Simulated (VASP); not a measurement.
# Al16O24F (a cell with a defect) in VASP: a series of runs, part 2 of 3

VASP 6.6.1.

## Step 4: Single point, PBE

File INCAR:

```
  PREC = Accurate
  ENCUT = 520
  EDIFF = 1E-6
  ISMEAR = -1
  SIGMA = 0.01
  LREAL = Auto
  LASPH = True
  NELM = 120
  ALGO = Normal
  ISIF = 2
  LWAVE = False
  LCHARG = True
  GGA = PE
  LELF = True
  LVHAR = True
  NBANDS = 126
  NELECT = 200.0
  GGA_COMPAT = False
```

File KPOINTS:

```
Automatic mesh
0
Gamma
  1 1 1
  0.25 0.25 0.25
```

File POSCAR:

```
Al16O24F
1.0
    2.4039417600      1.3879164200      4.3742070900
   -4.8078835200      2.7758328500      8.7484141900
    0.0000000000     -5.5516656900      8.7484141900
Al O F
16 24 1
Direct
    0.6433286839      0.3230460310      0.3267027105
    0.8540525517      0.4240544900      0.4284541031
    0.1504659123      0.0735823338      0.0702638436
    0.3530079758      0.1728674605      0.1774268835
    0.6583655231      0.3241356343      0.8247271931
    0.8631930408      0.4338954530      0.9272289317
    0.1482552308      0.0736511063      0.5754501816
    0.3527051882      0.1761687294      0.6765062016
    0.6477468406      0.8237711383      0.3225548083
    0.8521930021      0.9262953911      0.4236034674
    0.1372648082      0.5660406691      0.0718125671
    0.3420703896      0.6758024151      0.1743184314
    0.6474303405      0.8270749105      0.8216310493
    0.8499657157      0.9263606450      0.9287889384
    0.1464136999      0.5758893692      0.5706012905
    0.3571191212      0.6769039963      0.6723549381
    0.4424355741      0.0273407939      0.3767119976
    0.9409430133      0.1256041668      0.2770198201
    0.0556036326      0.3579959638      0.2460647358
    0.7484003802      0.2226788404      0.0279673571
    0.2485342716      0.2759203522      0.4779514334
    0.5107461256      0.4657294485      0.1389375873
    0.4432375052      0.0276955853      0.8717435806
    0.9481330733      0.1229091110      0.7794717568
    0.0673848058      0.3739560539      0.7186000022
    0.7461532314      0.2186046954      0.5351445101
    0.2800928476      0.2580578102      0.9644867159
    0.5585933846      0.4722002841      0.6251815554
    0.4418548913      0.5277445709      0.3738647986
    0.9330541190      0.6259911973      0.2804533177
    0.0523296514      0.8770309049      0.2195810135
    0.7203975170      0.7418600430      0.0345404481
    0.2542919487      0.7813338279      0.4639202397
    0.5572053270      0.9722351082      0.1273170276
    0.4896834063      0.5342239218      0.8601065371
    0.9448733595      0.6419247708      0.7530221289
    0.0595026570      0.8743462491      0.7220337065
    0.7519291878      0.7240162871      0.5211081181
    0.2520296533      0.7772650050      0.9710832981
    0.5580253923      0.9725904391      0.6223449480
    1.0002492329      0.4999218245     -0.0004433341
```

Potentials or basis: VASP PAW PBE potentials, release 64 (Al, O, F).

Command:

```bash
$ cat potpaw_PBE.64/Al/POTCAR potpaw_PBE.64/O/POTCAR potpaw_PBE.64/F/POTCAR > POTCAR
$ mpirun -np 1 vasp_std > vasp.out
```

OUTCAR:

```text
PREC = Accurate
   ENCUT = 520
   EDIFF = 1E-6
   ISMEAR = -1
   LREAL = Auto
   LASPH = True
   NELM = 120
   ISIF = 2
   GGA = PE
   NELECT = 200.0

 ion  position               nearest neighbor table
   1  0.643  0.323  0.327-  21 1.87  18 1.88  22 1.88  19 1.97  29 1.98  26 2.03   2 2.70   8 2.80
                            12 2.83   4 2.84   2 3.23   6 3.23  10 3.25
   2  0.854  0.424  0.428-  28 1.87  30 1.87  21 1.88  19 1.88  26 2.01  29 2.03   1 2.70   7 2.81
                            15 2.83  11 2.84   1 3.23   5 3.25   9 3.26
   3  0.150  0.074  0.070-  31 1.87  23 1.87  20 1.88  27 1.88  18 2.01  34 2.02   4 2.69  14 2.79
                            10 2.83   6 2.87   8 3.21   4 3.26  12 3.26
   4  0.353  0.173  0.177-  19 1.87  17 1.87  20 1.88  34 1.95  18 1.99  27 2.04   3 2.69   9 2.79
                             5 2.83   1 2.84  11 3.19   3 3.26   7 3.26
   5  0.658  0.324  0.825-  24 1.89  27 1.89  28 1.90  20 1.95  25 1.98  35 2.00   6 2.75   8 2.79
                            16 2.83   4 2.83   6 3.23   2 3.25  14 3.26
   6  0.863  0.434  0.927-  41 1.81  35 1.93  27 1.95  36 1.95  22 1.96  25 2.09  20 2.10   5 2.75
                            15 2.84   3 2.87  11 2.88  13 3.19   5 3.23   1 3.23
   7  0.148  0.074  0.575-  26 1.87  37 1.87  17 1.87  40 1.98  21 1.98  24 1.98   8 2.68   2 2.81
                            10 2.82  14 2.83  16 3.25   8 3.25   4 3.26
   8  0.353  0.176  0.677-  26 1.84  23 1.84  25 1.85  21 1.95  24 1.98  40 2.00   7 2.68   5 2.79
                            13 2.79   1 2.80   3 3.21   7 3.25  15 3.26
   9  0.648  0.824  0.323-  33 1.84  34 1.84  30 1.85  38 1.95  31 1.98  17 2.00  10 2.68  12 2.79
                             4 2.79  16 2.80  14 3.21  10 3.25   2 3.26
  10  0.852  0.926  0.424-  33 1.87  18 1.87  40 1.87  17 1.98  38 1.98  31 1.98   9 2.68  15 2.81
                             7 2.82   3 2.83   1 3.25   9 3.25  13 3.26
  11  0.137  0.566  0.072-  41 1.81  22 1.93  32 1.95  19 1.96  35 1.96  30 2.09  39 2.10  12 2.75
                             2 2.84  14 2.87   6 2.88   4 3.19  12 3.23  16 3.23
  12  0.342  0.676  0.174-  31 1.89  32 1.89  29 1.90  39 1.95  30 1.98  22 2.00  11 2.75   9 2.79
                             1 2.83  13 2.83  11 3.23  15 3.25   3 3.26
  13  0.647  0.827  0.822-  36 1.87  40 1.87  39 1.88  23 1.95  37 1.99  32 2.03  14 2.69   8 2.79
                            12 2.83  16 2.84   6 3.19  14 3.26  10 3.26
  14  0.850  0.926  0.929-  24 1.87  34 1.87  39 1.88  32 1.88  37 2.01  23 2.02  13 2.69   3 2.79
                             7 2.83  11 2.87   9 3.21  13 3.26   5 3.26
  15  0.146  0.576  0.571-  29 1.87  25 1.87  38 1.88  36 1.88  33 2.01  28 2.03  16 2.70  10 2.81
                             2 2.83   6 2.84  16 3.23  12 3.25   8 3.26
  16  0.357  0.677  0.672-  38 1.87  37 1.88  35 1.88  36 1.97  28 1.98  33 2.03  15 2.70   9 2.80
                             5 2.83  13 2.84  15 3.23  11 3.23   7 3.25
  17  0.442  0.027  0.377-   4 1.87   7 1.87  10 1.98   9 2.00
  18  0.941  0.126  0.277-  10 1.87   1 1.88   4 1.99   3 2.01
  19  0.056  0.358  0.246-   4 1.87   2 1.88  11 1.96   1 1.97
  20  0.748  0.223  0.028-   3 1.88   4 1.88   5 1.95   6 2.10
  21  0.249  0.276  0.478-   1 1.87   2 1.88   8 1.95   7 1.98
  22  0.511  0.466  0.139-   1 1.88  11 1.93   6 1.96  12 2.00
[... 16 lines left out ...]
  39  0.252  0.777  0.971-  14 1.88  13 1.88  12 1.95  11 2.10
  40  0.558  0.973  0.622-  13 1.87  10 1.87   7 1.98   8 2.00
  41  0.000  0.500  1.000-  11 1.81   6 1.81

  LATTYP: Found a base centered monoclinic cell.
 ALAT       =    14.1357249055
 B/A-ratio  =     0.6802457681
 C/A-ratio  =     0.3664920511
 COS(beta)  =    -0.1016821385

  Lattice vectors:

 A1 = (   7.2118252800,  -1.3879164300,  -4.3742071000)
 A2 = (   2.4039417600,   6.9395821100,  -4.3742071000)
 A3 = (   2.4039417600,   1.3879164200,   4.3742070900)

Analysis of symmetry for initial positions (statically):
=====================================================================
[... 167 lines left out ...]
   NGXF,Y,Z  is equivalent  to a cutoff of  25.67, 25.67, 25.67 a.u.
 SYSTEM =  unknown system
   PREC   = accura    normal or accurate (medium, high low for compatibility)
   ISTART =      0    job   : 0-new  1-cont  2-samecut
   ICHARG =      2    charge: 1-file 2-atom 10-const
   ISPIN  =      1    spin polarized calculation?
   LNONCOLLINEAR =      F non collinear calculations
   LSORBIT =      F    spin-orbit coupling
   LASPH  =      T    aspherical Exc in radial PAW
   ENCUT  =  520.0 eV  38.22 Ry    6.18 a.u.   9.63 19.27 19.27*2*pi/ulx,y,z
   NELM   =    120;   NELMIN=  2; NELMDL= -5     # of ELM steps
   EDIFF  = 0.1E-05   stopping-criterion for ELM
   LREAL  =      T    real-space projection
   EDIFFG = 0.1E-04   stopping-criterion for IOM
   NSW    =      0    number of steps for IOM
   IBRION =     -1    ionic relax: 0-MD 1-quasi-New 2-CG
   NFREE  =      0    steps in history (QN), initial steepest desc. (CG)
   ISIF   =      2    stress and relaxation
   ISYM   =      2    0-nonsym 1-usesym 2-fastsym
   POTIM  = 0.5000    time-step for ionic-motion
   TEBEG  =    0.0;   TEEND  =   0.0 temperature during run
   PSTRESS=    0.0 pullay stress
   NELECT =     200.0000    total number of electrons
   NUPDOWN=      -1.0000    fix difference up-down
   EMIN   =  10.00;   EMAX   =-10.00  energy-range for DOS
   EFERMI =   0.00;   METHOD = LEGACY
   ISMEAR =    -1;   SIGMA  =   0.01  broadening in eV -4-tet -1-fermi 0-gaus
   EFERMI_NEDOS =   21; number of points for ismear=-14 and -15
   IALGO  =     38    algorithm
   IMIX   =      4    mixing-type and parameters
     AMIX     =   0.40;   BMIX     =  1.00
     AMIX_MAG =   1.60;   BMIX_MAG =  1.00
  volume/ion in A,a.u.               =       8.54        57.65
  Fermi-wavevector in a.u.,A,eV,Ry     =   1.358164  2.566558 25.097435  1.844609
  Thomas-Fermi vector in A             =   2.485021
   LORBIT       =      0    0 simple, 1 ext, 2 COOP (PROOUT), +10 PAW based schemes
   GGA     = PE    functional components
   LHFCALC =     F    Hartree Fock is set to
   AEXX    =    0.0000 exact exchange contribution
   IVDW    =     0    specifies the selected vdW correction
   LEPSILON=     F    determine dielectric tensor
   LRPA    =     F    only Hartree local field effects (RPA)
 non-spin polarized calculation
  energy-cutoff  :      520.00
  volume of cell :      350.27
 maximum number of plane-waves:      9444
 NGX is ok and might be reduce to    40

 number of electron     200.0000008 magnetization

 Free energy of the ion-electron system (eV)
  ---------------------------------------------------
  ext. energy  EPLUGINS =         0.00000000
  ---------------------------------------------------
  free energy    TOTEN  =      -291.04988455 eV

  energy without entropy =     -291.04988455  energy(sigma->0) =     -291.04988455

 E-fermi :   6.9129     XC(G=0): -11.6959

 val. band max:        6.6337744123   @ k =   0.2500   0.2500   0.2500
 cond. band min:      12.7301331487   @ k =   0.2500   0.2500   0.2500
 fundamental gap:      6.0963587364
 Fermi energy:         6.9129074425

 k-point     1 :       0.2500    0.2500    0.2500
  band No.  band energies     occupation
      1     -15.9843      2.00000
      2     -12.8446      2.00000
      3     -11.9531      2.00000
      4     -11.9217      2.00000
      5     -11.8694      2.00000
      6     -11.7154      2.00000
[... 104 lines left out ...]
    111      15.7769      0.00000
    112      15.9775      0.00000
 [bands above 112 left out]

------------------------ aborting loop because EDIFF is reached ----------------------------------------

  FORCE on cell =-STRESS in cart. coord.  units (eV):
  Direction    XX          YY          ZZ          XY          YZ          ZX
  --------------------------------------------------------------------------------------
  -------------------------------------------------------------------------------------
  Total       26.2911016     27.5247893     17.4480212     -0.3266032     -0.0116477     -1.0620460
  in kB      120.2600906    125.9031937     79.8102965     -1.4939399     -0.0532787     -4.8579840
  external PRESSURE =     108.6578603 kB  Pullay stress =       0.0000000 kB

 VOLUME and BASIS-vectors are now :
 -----------------------------------------------------------------------------
  energy-cutoff  :      520.00
  volume of cell :      350.27
      direct lattice vectors                 reciprocal lattice vectors
     2.403941760  1.387916420  4.374207090     0.207991728  0.120084080  0.076204287
    -4.807883520  2.775832850  8.748414190    -0.103995864  0.060042040  0.038102144
     0.000000000 -5.551665690  8.748414190    -0.000000000 -0.120084080  0.038102144

 POSITION                                       TOTAL-FORCE (eV/Angst)
 -----------------------------------------------------------------------------------
     -0.00664     -0.02414      8.49832        -0.000479      0.003795     -0.010962
      0.01429     -0.01618     11.19390         0.000301      0.003273      0.009575
      0.00794      0.02300      1.91659         0.000845     -0.002646     -0.010776
      0.01748     -0.01522      4.60865        -0.004199     -0.001374      0.010159
      0.02427     -2.76511     12.93056        -0.003662      0.000001     -0.013763
     -0.01105     -2.74520     15.68347         0.002366      0.003119     -0.025057
[... 33 lines left out ...]
     -3.33464      0.01919     16.39407         0.002255      0.000620     -0.001292
     -2.40297     -4.16116     13.11915        -0.000906      0.000994      0.004151
 -----------------------------------------------------------------------------------
    total drift:                                0.007532      0.007950     -0.011780

  FREE ENERGIE OF THE ION-ELECTRON SYSTEM (eV)
  ---------------------------------------------------
  free  energy   TOTEN  =      -291.0498845476 eV

  energy  without entropy=     -291.0498845476  energy(sigma->0) =     -291.04988455
```

Run time: 2.3 min. Hardware: 1 thread of Intel Xeon 8481C, shared host; peak memory 0.54 GiB.

What came out:

- Free energy: -291.0499 eV
- Largest force: 0.025 eV/Å

Forces on the atoms (eV/Å):
```
Al   0.000  0.004 -0.011
Al   0.000  0.003  0.010
Al   0.001 -0.003 -0.011
Al  -0.004 -0.001  0.010
Al  -0.004  0.000 -0.014
Al   0.002  0.003 -0.025
Al   0.000  0.005 -0.009
Al   0.002 -0.002  0.009
Al  -0.002  0.001 -0.010
Al   0.001 -0.004  0.008
Al  -0.001 -0.003  0.023
Al   0.004  0.000  0.015
Al   0.005  0.001 -0.010
Al   0.000  0.003  0.011
Al  -0.001 -0.004 -0.008
Al  -0.002 -0.002  0.010
O   -0.003  0.001  0.001
O   -0.003  0.000  0.000
O    0.004  0.002 -0.011
O    0.005 -0.001  0.003
O   -0.001 -0.001  0.001
O    0.002  0.000  0.005
O   -0.002 -0.002 -0.002
O    0.000 -0.003  0.001
O   -0.003  0.003  0.003
O   -0.001 -0.002  0.002
O   -0.001  0.005  0.008
O    0.002 -0.002  0.000
O   -0.002  0.003  0.000
O    0.002 -0.003 -0.003
O    0.002  0.003 -0.002
O    0.002 -0.004 -0.008
O   -0.001  0.002 -0.001
O    0.002  0.002  0.001
O   -0.003 -0.001 -0.004
O   -0.004 -0.001  0.010
O    0.002 -0.001 -0.001
O    0.003 -0.001 -0.002
O   -0.005  0.002 -0.003
O    0.002  0.001 -0.001
F   -0.001  0.001  0.004
```

Levels at points of the mesh, in eV from the Fermi level:
```
           k point  band 98  band 99  band 100  band 101  band 102  band 103
(0.25, 0.25, 0.25)    -0.64    -0.32     -0.28      5.82      8.08      8.20
```

Caveat: the k points lie up to 1.22 Å⁻¹ apart, too coarse for converged energies, forces and pressures; the cell carries a net charge on a neutralising background, which shifts energy and pressure; the cell is charged against a uniform background, so pressure and absolute levels hang on convention.

(Part 2 of 3 ends here.)
